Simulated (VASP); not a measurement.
N: single point with PBE

N:

```xyz
2
Lattice="0.0000 2.0921 2.0921 2.0921 0.0000 2.0921 2.0921 2.0921 0.0000" Properties=species:S:1:pos:R:3 pbc="T T T"
N     0.0000    0.0000    0.0000
N     1.0460    1.0460    1.0460
```

- Program: VASP 6.6.1
- Task: single point
- Functional: PBE
- Potentials or basis: VASP PAW PBE potentials, release 64 (N)
- Cutoff: 520 eV
- k mesh: 6 × 6 × 6
- Occupations: fermi-dirac, width 0.08 eV
- Spin: no spin polarisation
- Dipole correction: no
- Further INCAR settings: ALGO = Normal; EDIFF = 1e-06; NBANDS = 12

```yaml
Pressure: 1.1 GPa
Band_gap_on_the_k_mesh: zero (bands 5 and 6 overlap by 1.25 eV)
```

Levels at points of the mesh, in eV from the Fermi level:
```csv
k point,band 2,band 3,band 4,band 5,band 6,band 7,band 8,band 9
"(0.00, 0.00, 0.00)",-6.11,-3.66,-3.66,-3.66,0.45,0.45,0.45,10.80
"(0.50, 0.00, 0.00)",-13.30,-5.07,-5.07,-3.44,2.20,2.20,4.59,13.57
"(0.50, 0.50, 0.00)",-15.37,-6.74,-6.74,-0.72,-0.72,4.77,4.77,13.00
```

Run time: 7 s on 1 thread of Intel Xeon 8259CL, on a shared host, peak memory 0.12 GiB.

Caveat: the k points lie up to 0.43 Å⁻¹ apart, too coarse for converged energies and pressures of a metal.
